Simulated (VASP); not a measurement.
# Ir (Fm-3m) in VASP: a series of runs

The runs below take Ir through single point, relaxation of volume and atoms at fixed shape, with LDA.

Program: VASP 6.6.1. These are calculated values, not measurements. Logs are shortened: lines on timing, memory, paths and dates and some standing lists are left out, and cuts for length are marked.

### 1 The cell of the first run

Symmetry: Fm-3m, No. 225, cubic system. Conventional cell: a = 3.812 Å, b = 3.812 Å, c = 3.812 Å, α = 90.00°, β = 90.00°, γ = 90.00°. Ir (site symmetry m-3m) has 12 Ir at 2.70 Å within 3.6 Å.

### 2 Single point, LDA

INCAR

```
SYSTEM = Ir
ALGO = Normal
EDIFF = 1E-6
ENCUT = 520
GGA = CA
ISIF = 2
ISMEAR = 1
LASPH = .TRUE.
LCHARG = .FALSE.
LREAL = .FALSE.
LWAVE = .FALSE.
NBANDS = 10
NELM = 60
PREC = Accurate
SIGMA = 0.05
```

KPOINTS

```
k-points
0
G
  11 11 11
  0 0 0
```

POSCAR

```
Ir
1.0
    0.0000000000      1.9062004165      1.9062004165
    1.9062004165      0.0000000000      1.9062004165
    1.9062004165      1.9062004165      0.0000000000
Ir
1
Direct
    0.0000000000      0.0000000000      0.0000000000
```

Potentials or basis: VASP PAW LDA potentials, release 64 (Ir).

Run with:

```bash
> cat potpaw_LDA.64/Ir/POTCAR > POTCAR
> mpirun -np 1 vasp_std > vasp.out
```

OUTCAR:

```text
SYSTEM = Ir
   EDIFF = 1E-6
   ENCUT = 520
   GGA = CA
   ISIF = 2
   ISMEAR = 1
   LASPH = .TRUE.
   LREAL = .FALSE.
   NELM = 60
   PREC = Accurate

 ion  position               nearest neighbor table
   1  0.000  0.000  0.000-

  LATTYP: Found a face centered cubic cell.
 ALAT       =     3.8124008330

  Lattice vectors:

 A1 = (   0.0000000000,   1.9062004165,   1.9062004165)
 A2 = (   1.9062004165,   0.0000000000,   1.9062004165)
 A3 = (   1.9062004165,   1.9062004165,   0.0000000000)

Analysis of symmetry for initial positions (statically):
=====================================================================
 Subroutine PRICEL returns:
 Original cell was already a primitive cell.

 Routine SETGRP: Setting up the symmetry group for a
 face centered cubic supercell.

 Subroutine GETGRP returns: Found 48 space group operations
 (whereof 48 operations were pure point group operations)
 out of a pool of 48 trial point group operations.

The static configuration has the point symmetry O_h .

Analysis of symmetry for dynamics (positions and initial velocities):
=====================================================================
 Subroutine PRICEL returns:
 Original cell was already a primitive cell.

 Routine SETGRP: Setting up the symmetry group for a
 face centered cubic supercell.

 Subroutine GETGRP returns: Found 48 space group operations
 (whereof 48 operations were pure point group operations)
 out of a pool of 48 trial point group operations.

The dynamic configuration has the point symmetry O_h .

 Subroutine INISYM returns: Found 48 space group operations
 (whereof 48 operations are pure point group operations),
 and found     1 'primitive' translations

----------------------------------------------------------------------------------------

                                     Primitive cell

  volume of cell :      13.8527

  direct lattice vectors                    reciprocal lattice vectors
     0.000000000  1.906200416  1.906200416    -0.262301905  0.262301905  0.262301905
     1.906200416  0.000000000  1.906200416     0.262301905 -0.262301905  0.262301905
     1.906200416  1.906200416  0.000000000     0.262301905  0.262301905 -0.262301905

  length of vectors
     2.695774482  2.695774482  2.695774482     0.454320226  0.454320226  0.454320226

  position of ions in fractional coordinates (direct lattice)
     0.000000000  0.000000000  0.000000000

  ion indices of the primitive-cell ions
   primitive index   ion index
                 1           1

----------------------------------------------------------------------------------------

 KPOINTS: k-points

Automatic generation of k-mesh.
 Grid dimensions read from file:
 generate k-points for:   11   11   11

 Generating k-lattice:

  Cartesian coordinates                     Fractional coordinates (reciprocal lattice)
    -0.023845628  0.023845628  0.023845628     0.090909091  0.000000000  0.000000000
     0.023845628 -0.023845628  0.023845628     0.000000000  0.090909091  0.000000000
     0.023845628  0.023845628 -0.023845628     0.000000000  0.000000000  0.090909091

  Length of vectors
     0.041301839  0.041301839  0.041301839

  Shift w.r.t. Gamma in fractional coordinates (k-lattice)
     0.000000000  0.000000000  0.000000000

 Subroutine IBZKPT returns following result:
 ===========================================

 Found     56 irreducible k-points:

 Following reciprocal coordinates:
            Coordinates               Weight
  0.000000  0.000000  0.000000      1.000000
  0.090909  0.000000  0.000000      8.000000
  0.181818  0.000000  0.000000      8.000000
  0.272727  0.000000  0.000000      8.000000
  0.363636  0.000000  0.000000      8.000000
  0.454545  0.000000  0.000000      8.000000
[... 16 lines left out ...]
 -0.272727  0.181818  0.000000     24.000000
 -0.181818  0.181818  0.000000     12.000000
 [... further k-points ...]
   k-points           NKPTS =     56   k-points in BZ     NKDIM =     56   number of bands    NBANDS=     10
   number of dos      NEDOS =    301   number of ions     NIONS =      1
   total plane-waves  NPLWV =   8000
   dimension x,y,z NGX =    20 NGY =   20 NGZ =   20
   dimension x,y,z NGXF=    40 NGYF=   40 NGZF=   40
   ions per type =               1
   NGX,Y,Z   is equivalent  to a cutoff of  12.33, 12.33, 12.33 a.u.
   NGXF,Y,Z  is equivalent  to a cutoff of  24.67, 24.67, 24.67 a.u.
 SYSTEM =  Ir
   PREC   = accura    normal or accurate (medium, high low for compatibility)
   ISTART =      0    job   : 0-new  1-cont  2-samecut
   ICHARG =      2    charge: 1-file 2-atom 10-const
   ISPIN  =      1    spin polarized calculation?
   LNONCOLLINEAR =      F non collinear calculations
   LSORBIT =      F    spin-orbit coupling
   LASPH  =      T    aspherical Exc in radial PAW
   ENCUT  =  520.0 eV  38.22 Ry    6.18 a.u.   5.01  5.01  5.01*2*pi/ulx,y,z
   NELM   =     60;   NELMIN=  2; NELMDL= -5     # of ELM steps
   EDIFF  = 0.1E-05   stopping-criterion for ELM
   LREAL  =      F    real-space projection
   EDIFFG = 0.1E-04   stopping-criterion for IOM
   NSW    =      0    number of steps for IOM
   IBRION =     -1    ionic relax: 0-MD 1-quasi-New 2-CG
   NFREE  =      0    steps in history (QN), initial steepest desc. (CG)
   ISIF   =      2    stress and relaxation
   ISYM   =      2    0-nonsym 1-usesym 2-fastsym
   POTIM  = 0.5000    time-step for ionic-motion
   TEBEG  =    0.0;   TEEND  =   0.0 temperature during run
   PSTRESS=    0.0 pullay stress
   NELECT =       9.0000    total number of electrons
   NUPDOWN=      -1.0000    fix difference up-down
   EMIN   =  10.00;   EMAX   =-10.00  energy-range for DOS
   EFERMI =   0.00;   METHOD = LEGACY
   ISMEAR =     1;   SIGMA  =   0.05  broadening in eV -4-tet -1-fermi 0-gaus
   EFERMI_NEDOS =   21; number of points for ismear=-14 and -15
   IALGO  =     38    algorithm
   IMIX   =      4    mixing-type and parameters
     AMIX     =   0.40;   BMIX     =  1.00
     AMIX_MAG =   1.60;   BMIX_MAG =  1.00
  volume/ion in A,a.u.               =      13.85        93.48
  Fermi-wavevector in a.u.,A,eV,Ry     =   1.417894  2.679431 27.353472  2.010423
  Thomas-Fermi vector in A             =   2.539076
   LORBIT       =      0    0 simple, 1 ext, 2 COOP (PROOUT), +10 PAW based schemes
   GGA     = CA    functional components
   LHFCALC =     F    Hartree Fock is set to
   AEXX    =    0.0000 exact exchange contribution
   IVDW    =     0    specifies the selected vdW correction
   LEPSILON=     F    determine dielectric tensor
   LRPA    =     F    only Hartree local field effects (RPA)
 non-spin polarized calculation
 Methfessel and Paxton  Order N= 1 SIGMA  =   0.05
  energy-cutoff  :      520.00
  volume of cell :       13.85
 maximum number of plane-waves:       381
   NGX =  9   NGY =  9   NGZ =  9

 number of electron       9.0000001 magnetization

 Free energy of the ion-electron system (eV)
  ---------------------------------------------------
  ext. energy  EPLUGINS =         0.00000000
  ---------------------------------------------------
  free energy    TOTEN  =       -10.29412085 eV

  energy without entropy =      -10.29447926  energy(sigma->0) =      -10.29424032

 E-fermi :  10.6231     XC(G=0): -14.2619

 val. band max:       10.6080124220   @ k =   0.2727   0.2727   0.0000
 cond. band min:      10.6279974635   @ k =   0.3636   0.2727   0.0000
 fundamental gap:      0.0199850416
 Fermi energy:        10.6230542926

 k-point     1 :       0.0000    0.0000    0.0000
  band No.  band energies     occupation
      1      -0.6480      2.00000
      2       6.6349      2.00000
      3       6.6349      2.00000
      4       6.6349      2.00000
      5       9.4600      2.00000
      6       9.4600      2.00000
      7      24.9792      0.00000
      8      30.6535      0.00000
      9      30.6535      0.00000
     10      30.6535      0.00000

 k-point     2 :       0.0909    0.0000    0.0000
  band No.  band energies     occupation
      1      -0.2761      2.00000
      2       6.4435      2.00000
      3       6.7926      2.00000
      4       6.7926      2.00000
      5       9.3620      2.00000
      6       9.3620      2.00000
      7      25.6189      0.00000
      8      29.0167      0.00000
      9      31.2749      0.00000
     10      31.2749      0.00000

 k-point     3 :       0.1818    0.0000    0.0000
  band No.  band energies     occupation
      1       0.7176      2.00000
      2       6.1017      2.00000
      3       7.0813      2.00000
      4       7.0813      2.00000
      5       9.3099      2.00000
      6       9.3099      2.00000
      7      26.3644      0.00000
      8      27.2089      0.00000
      9      32.9877      0.00000
     10      32.9877      0.00000

 k-point     4 :       0.2727    0.0000    0.0000
  band No.  band energies     occupation
      1       1.8315      2.00000
      2       6.2794      2.00000
      3       7.0568      2.00000
      4       7.0568      2.00000
      5       9.8248      2.00000
      6       9.8248      2.00000
      7      23.9429      0.00000
      8      27.3954      0.00000
      9      34.9283      0.00000
     10      34.9377      0.00000

 k-point     5 :       0.3636    0.0000    0.0000
  band No.  band energies     occupation
      1       2.3175      2.00000
      2       6.7787      2.00000
      3       6.7787      2.00000
      4       7.6931      2.00000
      5      10.7722     -0.00021
      6      10.7722     -0.00021
      7      21.1761      0.00000
      8      25.7083      0.00000
      9      32.6405      0.00000
     10      32.6405      0.00000

 k-point     6 :       0.4545    0.0000    0.0000
  band No.  band energies     occupation
      1       2.3458      2.00000
      2       6.5722      2.00000
      3       6.5722      2.00000
      4       9.5564      2.00000
      5      11.5086     -0.00000
      6      11.5086     -0.00000
      7      18.6190      0.00000
      8      24.6572      0.00000
      9      30.8508      0.00000
     10      30.8508      0.00000
[... 183 lines left out ...]
 k-point    21 :      -0.4545    0.1818    0.0000
  band No.  band energies     occupation
      1       3.3940      2.00000
      2       5.6171      2.00000
      3       7.3876      2.00000
      4       7.5980      2.00000
      5      11.4914     -0.00000
      6      15.0042      0.00000
      7      17.6511      0.00000
      8      26.1870      0.00000
      9      28.9398      0.00000
     10      29.4746      0.00000

 k-point    22 :      -0.3636    0.1818    0.0000
  band No.  band energies     occupation
      1       3.5321      2.00000
      2       5.7888      2.00000
      3       7.0716      2.00000
      4       7.5625      2.00000
      5      10.5184      2.01171
      6      14.1805      0.00000
      7      19.5677      0.00000
      8      26.1947      0.00000
      9      28.0541      0.00000
     10      31.6646      0.00000

 k-point    23 :      -0.2727    0.1818    0.0000
  band No.  band energies     occupation
      1       3.4961      2.00000
      2       5.7983      2.00000
      3       6.3188      2.00000
      4       7.7630      2.00000
      5       9.2594      2.00000
      6      12.8428      0.00000
      7      22.6601      0.00000
      8      26.9478      0.00000
      9      28.5547      0.00000
     10      33.5897      0.00000

 k-point    24 :      -0.1818    0.1818    0.0000
  band No.  band energies     occupation
      1       2.6029      2.00000
      2       5.4493      2.00000
      3       6.8324      2.00000
      4       8.1137      2.00000
      5       8.1983      2.00000
      6      11.3811     -0.00000
      7      25.0155      0.00000
      8      28.2719      0.00000
      9      30.3906      0.00000
     10      31.1992      0.00000

 [... further k-points ...]

------------------------ aborting loop because EDIFF is reached ----------------------------------------

  FORCE on cell =-STRESS in cart. coord.  units (eV):
  Direction    XX          YY          ZZ          XY          YZ          ZX
  --------------------------------------------------------------------------------------
  -------------------------------------------------------------------------------------
  Total        0.2273093      0.2273093      0.2273093      0.0000000      0.0000000      0.0000000
  in kB       26.2900901     26.2900901     26.2900901      0.0000000      0.0000000      0.0000000
  external PRESSURE =      26.2900901 kB  Pullay stress =       0.0000000 kB

 VOLUME and BASIS-vectors are now :
 -----------------------------------------------------------------------------
  energy-cutoff  :      520.00
  volume of cell :       13.85
      direct lattice vectors                 reciprocal lattice vectors
     0.000000000  1.906200416  1.906200416    -0.262301905  0.262301905  0.262301905
     1.906200416  0.000000000  1.906200416     0.262301905 -0.262301905  0.262301905
     1.906200416  1.906200416  0.000000000     0.262301905  0.262301905 -0.262301905

 POSITION                                       TOTAL-FORCE (eV/Angst)
 -----------------------------------------------------------------------------------
      0.00000      0.00000      0.00000        -0.000000      0.000000      0.000000
 -----------------------------------------------------------------------------------
    total drift:                                0.000000      0.000000     -0.000000

  FREE ENERGIE OF THE ION-ELECTRON SYSTEM (eV)
  ---------------------------------------------------
  free  energy   TOTEN  =       -10.2941208460 eV

  energy  without entropy=      -10.2944792596  energy(sigma->0) =      -10.29424032
```

It took 2.9 s on 1 thread of Intel Xeon 6975P-C (Granite Rapids), shared host; peak memory 0.12 GiB.

What came out:

- Free energy: -10.2941 eV
- Pressure: 2.6 GPa
- Band gap on the k mesh: zero (an odd number of electrons rules out a gap without spin polarisation)

Levels at points of the mesh, in eV from the Fermi level:
| k point | band 1 | band 2 | band 3 | band 4 | band 5 | band 6 | band 7 | band 8 |
| --- | --- | --- | --- | --- | --- | --- | --- | --- |
| (0.00, 0.00, 0.00) | -11.27 | -3.99 | -3.99 | -3.99 | -1.16 | -1.16 | 14.36 | 20.03 |

Caveat: spin-orbit coupling is left out, which moves the levels of the heavy elements.

### 3 Relaxation of volume and atoms at fixed shape, LDA

This run uses another cell than the first one, of 14.06 Å³/atom.

INCAR

```
  ALGO = Normal
  EDIFF = 1E-6
  EDIFFG = -0.03
  ENCUT = 600
  IBRION = 2
  ISIF = 8
  ISMEAR = 1
  LASPH = True
  LCHARG = False
  LREAL = False
  LWAVE = False
  NELM = 60
  NSW = 80
  PREC = Accurate
  SIGMA = 0.05
```

KPOINTS

```
k-points
0
Gamma
  11 11 11
```

POSCAR

```
Ir
1.0
    0.0000000000      1.9156000000      1.9156000000
    1.9156000000      0.0000000000      1.9156000000
    1.9156000000      1.9156000000      0.0000000000
Ir
1
Direct
    0.0000000000      0.0000000000      0.0000000000
```

Potentials or basis: VASP PAW LDA potentials, release 64 (Ir).

Run with:

```bash
> cat potpaw_LDA.64/Ir/POTCAR > POTCAR
> mpirun -np 1 vasp_std > vasp.out
```

Wall time 6.3 s (1 thread of Intel Xeon 6975P-C (Granite Rapids), shared host); peak memory 0.16 GiB.

The run converged. Its results:

* Free energy: -10.2950 eV
* Relaxed volume: 13.95 Å³/atom
* Relaxed cell: a = 2.702 Å, b = 2.702 Å, c = 2.702 Å, α = 60.00°, β = 60.00°, γ = 60.00°
* Space group after relaxing (to 0.1 Å): Fm-3m (No. 225)
* Energy gained by relaxing: 1.2 meV/atom
* Ionic steps: 3
* Pressure after relaxing: 0.0 GPa
* Band gap on the k mesh: zero (an odd number of electrons rules out a gap without spin polarisation)

Step by step:
| step | energy change (eV) | largest force (eV/Å) | pressure (GPa) | volume (Å³) |
| --- | --- | --- | --- | --- |
| 1 | 0.0000 | 0.0000 | -3.22 | 14.06 |
| 2 | 0.0186 | 0.0000 | 14.46 | 13.49 |
| 3 | -0.0012 | 0.0000 | -0.05 | 13.95 |

Final structure:
```xyz
1
Lattice="0.0000 1.9105 1.9105 1.9105 0.0000 1.9105 1.9105 1.9105 0.0000" Properties=species:S:1:pos:R:3 pbc="T T T"
Ir    0.0000    0.0000    0.0000
```

Levels at points of the mesh, in eV from the Fermi level:
```tsv
k point	band 1	band 2	band 3	band 4	band 5	band 6	band 7	band 8
(0.00, 0.00, 0.00)	-11.20	-3.95	-3.95	-3.95	-1.15	-1.15	14.37	20.00
```

Caveat: spin-orbit coupling is left out, which moves the levels of the heavy elements.

The gap in the log of VASP goes by the Fermi energy; the results here count the filled bands.